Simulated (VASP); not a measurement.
# HfSiO4 (R3m) in VASP: further runs

HfSiO4 is run at these levels: PBE; tasks: single point, relaxation of cell and atoms.

Everything below comes from runs of VASP 6.6.1. Logs are shortened: lines on timing, memory, paths and dates and some standing lists are left out, and cuts for length are marked.

## (1) The cell of the first run

It takes space group R3m (No. 160, trigonal). Conventional cell: a = 5.419 Å, b = 5.419 Å, c = 10.220 Å, α = 90.00°, β = 90.00°, γ = 120.00°. Within 2.6 Å of Hf (site symmetry 3m) lie 1 O at 1.94 Å and 1 Si at 2.10 Å. Si (site symmetry 3m) has 1 Hf at 2.10 Å and 3 O at 2.12 Å within 2.8 Å. Within 2.4 Å of O (site symmetry m) lie 3 O at 1.76 to 2.31 Å and 1 Si at 2.12 Å. O (site symmetry 3m) has 1 Hf at 1.94 Å and 3 O at 2.31 Å within 2.6 Å.

The cell was generated, and may not be a known phase.

## (2) Single point, PBE

Input file INCAR:

```
SYSTEM = HfSiO4
PREC = Accurate
ENCUT = 520
EDIFF = 1E-7
ISMEAR = 0
SIGMA = 0.1
LREAL = .FALSE.
LASPH = .TRUE.
NELM = 60
ALGO = Normal
ISIF = 2
LWAVE = .FALSE.
LCHARG = .FALSE.
GGA = PE
NBANDS = 28
```

Input file KPOINTS:

```
regular mesh
0
G
  6 6 6
  0 0 0
```

Input file POSCAR:

```
HfSiO4
1.0
    2.7093490000      1.5642433800      3.4067802600
   -2.7093490000      1.5642433800      3.4067802600
    0.0000000000     -3.1284867500      3.4067802600
Hf Si O
1 1 4
Direct
    0.4489698100      0.4489698100      0.4489698100
    0.2438859900      0.2438859900      0.2438859900
    0.9538114200      0.2779390500      0.9538114200
    0.9538114200      0.9538114200      0.2779390500
    0.2779390500      0.9538114200      0.9538114200
    0.6386965600      0.6386965600      0.6386965600
```

Potentials or basis: VASP PAW PBE potentials, release 64 (Hf_pv, Si, O).

The run is started by

```
> cat potpaw_PBE.64/Hf_pv/POTCAR potpaw_PBE.64/Si/POTCAR potpaw_PBE.64/O/POTCAR > POTCAR
> mpirun -np 1 vasp_std > vasp.out
```

OUTCAR:

```text
SYSTEM = HfSiO4
   PREC = Accurate
   ENCUT = 520
   EDIFF = 1E-7
   ISMEAR = 0
   LREAL = .FALSE.
   LASPH = .TRUE.
   NELM = 60
   ISIF = 2
   GGA = PE

 ion  position               nearest neighbor table
   1  0.449  0.449  0.449-   6 1.94   2 2.10   4 2.82   4 2.82   3 2.82   5 2.82   3 2.82   5 2.82
                             2 3.39   2 3.39   2 3.39
   2  0.244  0.244  0.244-   1 2.10   3 2.12   5 2.12   4 2.12   1 3.39   1 3.39   1 3.39
   3  0.954  0.278  0.954-   5 1.76   4 1.76   2 2.12   1 2.82   1 2.82
   4  0.954  0.954  0.278-   3 1.76   5 1.76   2 2.12   1 2.82   1 2.82
   5  0.278  0.954  0.954-   3 1.76   4 1.76   2 2.12   1 2.82   1 2.82
   6  0.639  0.639  0.639-   1 1.94

  LATTYP: Found a trigonal (rhomboedric) cell.
 ALAT       =     4.6253195657
 COS(alpha) =     0.3137593946

  Lattice vectors:

 A1 = (   2.7093490000,   1.5642433800,   3.4067802600)
 A2 = (  -2.7093490000,   1.5642433800,   3.4067802600)
 A3 = (   0.0000000000,  -3.1284867500,   3.4067802600)

Analysis of symmetry for initial positions (statically):
=====================================================================
 Subroutine PRICEL returns:
 Original cell was already a primitive cell.

 Routine SETGRP: Setting up the symmetry group for a
 trigonal (rhombohedral) supercell.

 Subroutine GETGRP returns: Found  6 space group operations
 (whereof  6 operations were pure point group operations)
 out of a pool of 12 trial point group operations.

The static configuration has the point symmetry C_3v.

Analysis of symmetry for dynamics (positions and initial velocities):
=====================================================================
 Subroutine PRICEL returns:
 Original cell was already a primitive cell.

 Routine SETGRP: Setting up the symmetry group for a
 trigonal (rhombohedral) supercell.

 Subroutine GETGRP returns: Found  6 space group operations
 (whereof  6 operations were pure point group operations)
 out of a pool of 12 trial point group operations.

The dynamic configuration has the point symmetry C_3v.

 Subroutine INISYM returns: Found  6 space group operations
 (whereof  6 operations are pure point group operations),
 and found     1 'primitive' translations

----------------------------------------------------------------------------------------

                                     Primitive cell

  volume of cell :      86.6293

  direct lattice vectors                    reciprocal lattice vectors
     2.709349000  1.564243380  3.406780260     0.184546177  0.106547785  0.097844095
    -2.709349000  1.564243380  3.406780260    -0.184546177  0.106547785  0.097844095
     0.000000000 -3.128486750  3.406780260     0.000000000 -0.213095570  0.097844096

  length of vectors
     4.625319567  4.625319567  4.625319566     0.234484944  0.234484944  0.234484944

  position of ions in fractional coordinates (direct lattice)
     0.448969810  0.448969810  0.448969810
     0.243885990  0.243885990  0.243885990
     0.953811420  0.277939050  0.953811420
     0.953811420  0.953811420  0.277939050
     0.277939050  0.953811420  0.953811420
     0.638696560  0.638696560  0.638696560

  ion indices of the primitive-cell ions
   primitive index   ion index
                 1           1
                 2           2
                 3           3
                 4           4
                 5           5
                 6           6

----------------------------------------------------------------------------------------

 KPOINTS: regular mesh

Automatic generation of k-mesh.
 Grid dimensions read from file:
 generate k-points for:    6    6    6

 Generating k-lattice:

  Cartesian coordinates                     Fractional coordinates (reciprocal lattice)
     0.030757696  0.017757964  0.016307349     0.166666667  0.000000000 -0.000000000
    -0.030757696  0.017757964  0.016307349     0.000000000  0.166666667 -0.000000000
     0.000000000 -0.035515928  0.016307349     0.000000000  0.000000000  0.166666667

  Length of vectors
     0.039080824  0.039080824  0.039080824

  Shift w.r.t. Gamma in fractional coordinates (k-lattice)
     0.000000000  0.000000000  0.000000000

 Subroutine IBZKPT returns following result:
 ===========================================

 Found     32 irreducible k-points:

 Following reciprocal coordinates:
            Coordinates               Weight
  0.000000  0.000000  0.000000      1.000000
  0.166667 -0.000000  0.000000      6.000000
  0.333333 -0.000000 -0.000000      6.000000
  0.500000 -0.000000 -0.000000      3.000000
  0.166667  0.166667  0.000000      6.000000
  0.333333  0.166667 -0.000000     12.000000
[... 16 lines left out ...]
  0.500000  0.500000  0.166667      6.000000
 -0.333333  0.500000  0.166667     12.000000
 [... further k-points ...]
   k-points           NKPTS =     32   k-points in BZ     NKDIM =     32   number of bands    NBANDS=     28
   number of dos      NEDOS =    301   number of ions     NIONS =      6
   total plane-waves  NPLWV =  46656
   dimension x,y,z NGX =    36 NGY =   36 NGZ =   36
   dimension x,y,z NGXF=    72 NGYF=   72 NGZF=   72
   ions per type =               1   1   4
   NGX,Y,Z   is equivalent  to a cutoff of  12.94, 12.94, 12.94 a.u.
   NGXF,Y,Z  is equivalent  to a cutoff of  25.88, 25.88, 25.88 a.u.
 SYSTEM =  HfSiO4
   PREC   = accura    normal or accurate (medium, high low for compatibility)
   ISTART =      0    job   : 0-new  1-cont  2-samecut
   ICHARG =      2    charge: 1-file 2-atom 10-const
   ISPIN  =      1    spin polarized calculation?
   LNONCOLLINEAR =      F non collinear calculations
   LSORBIT =      F    spin-orbit coupling
   LASPH  =      T    aspherical Exc in radial PAW
   ENCUT  =  520.0 eV  38.22 Ry    6.18 a.u.   8.60  8.60  8.60*2*pi/ulx,y,z
   NELM   =     60;   NELMIN=  2; NELMDL= -5     # of ELM steps
   EDIFF  = 0.1E-06   stopping-criterion for ELM
   LREAL  =      F    real-space projection
   EDIFFG = 0.1E-05   stopping-criterion for IOM
   NSW    =      0    number of steps for IOM
   IBRION =     -1    ionic relax: 0-MD 1-quasi-New 2-CG
   NFREE  =      0    steps in history (QN), initial steepest desc. (CG)
   ISIF   =      2    stress and relaxation
   ISYM   =      2    0-nonsym 1-usesym 2-fastsym
   POTIM  = 0.5000    time-step for ionic-motion
   TEBEG  =    0.0;   TEEND  =   0.0 temperature during run
   PSTRESS=    0.0 pullay stress
   NELECT =      38.0000    total number of electrons
   NUPDOWN=      -1.0000    fix difference up-down
   EMIN   =  10.00;   EMAX   =-10.00  energy-range for DOS
   EFERMI =   0.00;   METHOD = LEGACY
   ISMEAR =     0;   SIGMA  =   0.10  broadening in eV -4-tet -1-fermi 0-gaus
   EFERMI_NEDOS =   21; number of points for ismear=-14 and -15
   IALGO  =     38    algorithm
   IMIX   =      4    mixing-type and parameters
     AMIX     =   0.40;   BMIX     =  1.00
     AMIX_MAG =   1.60;   BMIX_MAG =  1.00
  volume/ion in A,a.u.               =      14.44        97.43
  Fermi-wavevector in a.u.,A,eV,Ry     =   1.243888  2.350607 21.051702  1.547256
  Thomas-Fermi vector in A             =   2.378179
   LORBIT       =      0    0 simple, 1 ext, 2 COOP (PROOUT), +10 PAW based schemes
   GGA     = PE    functional components
   LHFCALC =     F    Hartree Fock is set to
   AEXX    =    0.0000 exact exchange contribution
   IVDW    =     0    specifies the selected vdW correction
   LEPSILON=     F    determine dielectric tensor
   LRPA    =     F    only Hartree local field effects (RPA)
 non-spin polarized calculation
 Gauss-broadening in eV      SIGMA  =   0.10
  energy-cutoff  :      520.00
  volume of cell :       86.63
 maximum number of plane-waves:      2342
 NGX is ok and might be reduce to    36
   NGX = 17   NGY = 17   NGZ = 17

 number of electron      38.0000003 magnetization

 Free energy of the ion-electron system (eV)
  ---------------------------------------------------
  ext. energy  EPLUGINS =         0.00000000
  ---------------------------------------------------
  free energy    TOTEN  =       -30.88109824 eV

  energy without entropy =      -30.85220510  energy(sigma->0) =      -30.86665167

 E-fermi :   3.1424     XC(G=0):  -9.8417

 val. band max:        3.1364552043   @ k =   0.5000   0.5000   0.3333
 cond. band min:       3.1633007733   @ k =  -0.1667   0.1667   0.1667
 fundamental gap:      0.0268455690
 Fermi energy:         3.1423554460

 k-point     1 :       0.0000    0.0000    0.0000
  band No.  band energies     occupation
      1     -28.6793      2.00000
      2     -28.5009      2.00000
      3     -28.5009      2.00000
      4     -18.8795      2.00000
      5     -14.1424      2.00000
      6     -13.8885      2.00000
[... 20 lines left out ...]
     27       9.0861      0.00000
     28       9.0861      0.00000

 k-point     2 :       0.1667   -0.0000    0.0000
  band No.  band energies     occupation
      1     -28.6805      2.00000
      2     -28.5024      2.00000
      3     -28.5010      2.00000
      4     -18.8605      2.00000
      5     -14.3501      2.00000
      6     -13.8843      2.00000
[... 20 lines left out ...]
     27       8.6135      0.00000
     28       9.1582      0.00000

 k-point     3 :       0.3333   -0.0000   -0.0000
  band No.  band energies     occupation
      1     -28.6831      2.00000
      2     -28.5054      2.00000
      3     -28.5010      2.00000
      4     -18.8217      2.00000
      5     -14.5714      2.00000
      6     -13.8759      2.00000
[... 20 lines left out ...]
     27       8.5182      0.00000
     28       9.2794      0.00000

 k-point     4 :       0.5000   -0.0000   -0.0000
  band No.  band energies     occupation
      1     -28.6844      2.00000
      2     -28.5068      2.00000
      3     -28.5011      2.00000
      4     -18.8019      2.00000
      5     -14.6557      2.00000
      6     -13.8716      2.00000
[... 578 lines left out ...]
     27       8.0478      0.00000
     28       8.7579      0.00000

 k-point    23 :       0.5000    0.5000    0.1667
  band No.  band energies     occupation
      1     -28.6908      2.00000
      2     -28.5053      2.00000
      3     -28.5045      2.00000
      4     -18.7907      2.00000
      5     -14.4709      2.00000
      6     -13.9234      2.00000
[... 20 lines left out ...]
     27       7.1074      0.00000
     28       8.6030      0.00000

 k-point    24 :      -0.3333    0.5000    0.1667
  band No.  band energies     occupation
      1     -28.6894      2.00000
      2     -28.5057      2.00000
      3     -28.5045      2.00000
      4     -18.7850      2.00000
      5     -14.5565      2.00000
      6     -13.9252      2.00000
[... 20 lines left out ...]
     27       7.3896      0.00000
     28       8.6553      0.00000

 [... further k-points ...]

------------------------ aborting loop because EDIFF is reached ----------------------------------------

  FORCE on cell =-STRESS in cart. coord.  units (eV):
  Direction    XX          YY          ZZ          XY          YZ          ZX
  --------------------------------------------------------------------------------------
  -------------------------------------------------------------------------------------
  Total        1.0697984      1.0697984     11.9999025      0.0000000      0.0000000      0.0000000
  in kB       19.7855381     19.7855382    221.9339038      0.0000000      0.0000002      0.0000000
  external PRESSURE =      87.1683267 kB  Pullay stress =       0.0000000 kB

 VOLUME and BASIS-vectors are now :
 -----------------------------------------------------------------------------
  energy-cutoff  :      520.00
  volume of cell :       86.63
      direct lattice vectors                 reciprocal lattice vectors
     2.709349000  1.564243380  3.406780260     0.184546177  0.106547785  0.097844095
    -2.709349000  1.564243380  3.406780260    -0.184546177  0.106547785  0.097844095
     0.000000000 -3.128486750  3.406780260     0.000000000 -0.213095570  0.097844096

 POSITION                                       TOTAL-FORCE (eV/Angst)
 -----------------------------------------------------------------------------------
      0.00000      0.00000      4.58862        -0.000000      0.000000     11.090931
      0.00000      0.00000      2.49260        -0.000000     -0.000000    -14.059463
      1.83117     -1.05723      7.44573        -3.637107      2.099884      1.672493
      0.00000      2.11446      7.44573        -0.000000     -4.199769      1.672493
     -1.83117     -1.05723      7.44573         3.637107      2.099884      1.672493
      0.00000      0.00000      6.52770        -0.000000     -0.000000     -2.048946
 -----------------------------------------------------------------------------------
    total drift:                               -0.000000      0.000001      0.000189

  FREE ENERGIE OF THE ION-ELECTRON SYSTEM (eV)
  ---------------------------------------------------
  free  energy   TOTEN  =       -30.8810982407 eV

  energy  without entropy=      -30.8522051035  energy(sigma->0) =      -30.86665167
```

It took 65 s on 1 thread of Intel Xeon Platinum 8259CL at 2.50GHz (Skylake/Cascade Lake), shared host; peak memory 0.24 GiB.

Results:

- Free energy: -30.8811 eV
- Pressure: 8.7 GPa
- Largest force: 14.059 eV/Å
- Band gap on the k mesh: zero (bands 19 and 20 overlap by 0.21 eV)

Forces in eV/Å, atoms in the order of the input:
```
Hf    0.000   0.000  11.091
Si    0.000   0.000 -14.059
O    -3.637   2.100   1.672
O     0.000  -4.200   1.672
O     3.637   2.100   1.672
O     0.000   0.000  -2.049
```

Caveat: the stress differs along the axes, from 2 to 22 GPa; spin-orbit coupling is left out, which moves the levels of the heavy elements; forces of over 1 eV/Å act on the atoms, so gaps and moduli don't describe the material at rest.

## (3) Single point, PBE

This run uses another cell than the first one, of 20.47 Å³/atom.

INCAR: that of step 2 with these lines changed.

```diff
@@ -3,3 +3,3 @@
 ENCUT = 520
-EDIFF = 1E-7
+EDIFF = 1E-6
 ISMEAR = 0
```

KPOINTS is that of step 2.

Input file POSCAR:

```
HfSiO4
1.0
    2.5731026597      1.4855815159      5.3546375800
   -2.5731026597      1.4855815159      5.3546375800
    0.0000000000     -2.9711630239      5.3546375822
Hf Si O
1 1 4
Direct
    0.4691256176      0.4691256176      0.4691256176
    0.1157297354      0.1157297354      0.1157297354
    0.9439021292      0.4667312269      0.9439021292
    0.9439021292      0.9439021292      0.4667312269
    0.4667312269      0.9439021292      0.9439021292
    0.5777234118      0.5777234118      0.5777234118
```

Potentials or basis: VASP PAW PBE potentials, release 64 (Hf_pv, Si, O).

The run is started by

```
> cat potpaw_PBE.64/Hf_pv/POTCAR potpaw_PBE.64/Si/POTCAR potpaw_PBE.64/O/POTCAR > POTCAR
> mpirun -np 1 vasp_std > vasp.out
```

It took 2.3 min on 1 thread of Intel Xeon Platinum 8259CL at 2.50GHz (Skylake/Cascade Lake), shared host; peak memory 0.38 GiB.

It converged, with:

| Quantity | Value |
| --- | --- |
| Free energy | -47.0002 eV |
| Pressure | -0.1 GPa |
| Largest force | 0.125 eV/Å |
| Band gap on the k mesh | 3.36 eV |

Forces in eV/Å, atoms in the order of the input:
```
Hf   0.000  0.000  0.070
Si   0.000  0.000  0.008
O   -0.108  0.062  0.000
O    0.000 -0.125  0.000
O    0.108  0.062  0.000
O    0.000  0.000 -0.078
```

Stress tensor (GPa, compression positive):
```
-0.01  0.00  0.00
 0.00 -0.01  0.00
 0.00  0.00 -0.17
```

Levels at points of the mesh, in eV from the valence-band top:
```
           k point  band 16  band 17  band 18  band 19  band 20  band 21  band 22  band 23
(0.00, 0.00, 0.00)    -0.64    -0.38    -0.38     0.00     3.36     4.35     4.35     6.00
(0.50, 0.00, 0.00)    -0.69    -0.48    -0.33    -0.15     4.52     5.53     6.16     6.18
(0.50, 0.50, 0.00)    -0.65    -0.48    -0.28    -0.26     4.64     5.82     5.96     6.18
(0.50, 0.50, 0.50)    -0.60    -0.36    -0.36     0.00     3.98     4.34     4.34     5.87
```

Caveat: spin-orbit coupling is left out, which moves the levels of the heavy elements. A k mesh can miss the band edges.

## (4) Single point, PBE

This run uses another cell than the first one, of 20.79 Å³/atom.

Input file INCAR:

```
SYSTEM = HfSiO4
  ALGO = Normal
  EDIFF = 1E-7
  ENCUT = 520
  GGA = PE
  ISIF = 2
  ISMEAR = 0
  LASPH = .True.
  LCHARG = .True.
  LELF = .True.
  LREAL = .False.
  LVHAR = .True.
  LWAVE = .False.
  NBANDS = 28
  NELM = 100
  PREC = Accurate
  SIGMA = 0.02
```

Input file KPOINTS:

```
k-points
0
Gamma
  6 6 6
  0 0 0
```

Input file POSCAR:

```
HfSiO4
1.0
    2.5733582003      1.4857290497      5.4371460958
   -2.5733582003      1.4857290497      5.4371460958
    0.0000000000     -2.9714580994      5.4371460958
Hf Si O
1 1 4
Direct
    0.5306097628      0.5306097628      0.5306097628
    0.8838453694      0.8838453694      0.8838453694
    0.0558488779      0.5330384218      0.0558488779
    0.5330384218      0.0558488779      0.0558488779
    0.0558488779      0.0558488779      0.5330384218
    0.4236944399      0.4236944399      0.4236944399
```

The run is started by

```
> cat potpaw_PBE.64/Hf_pv/POTCAR potpaw_PBE.64/Si/POTCAR potpaw_PBE.64/O/POTCAR > POTCAR
> mpirun -np 1 vasp_std > vasp.out
```

Run time: 2.3 min. Hardware: 1 thread of Intel Xeon Platinum 8259CL at 2.50GHz (Skylake/Cascade Lake), shared host; peak memory 0.38 GiB.

Results (log left out):

```
Free energy            : -47.0013 eV
Pressure               : -0.1 GPa
Largest force          : 0.127 eV/Å
Band gap on the k mesh : 3.37 eV
```

Forces in eV/Å, atoms in the order of the input:
```
Hf   0.000  0.000 -0.046
Si   0.000  0.000 -0.002
O    0.110 -0.063 -0.004
O   -0.110 -0.063 -0.004
O    0.000  0.126 -0.004
O    0.000  0.000  0.059
```

Stress tensor (GPa, compression positive):
```
 0.00  0.00  0.00
 0.00  0.00  0.00
 0.00  0.00 -0.22
```

Levels at points of the mesh, in eV from the valence-band top:
```csv
k point,band 16,band 17,band 18,band 19,band 20,band 21,band 22,band 23
"(0.00, 0.00, 0.00)",-0.65,-0.38,-0.38,0.00,3.37,4.36,4.36,6.00
"(0.50, 0.00, 0.00)",-0.69,-0.48,-0.34,-0.16,4.53,5.54,6.16,6.19
"(0.50, 0.50, 0.00)",-0.65,-0.48,-0.28,-0.25,4.64,5.82,5.97,6.18
"(0.50, 0.50, 0.50)",-0.60,-0.36,-0.36,0.00,3.96,4.35,4.35,5.89
```

Caveat: spin-orbit coupling is left out, which moves the levels of the heavy elements.

[end of part 1 of 2]

The gap in the log of VASP goes by the Fermi energy; the results here count the filled bands.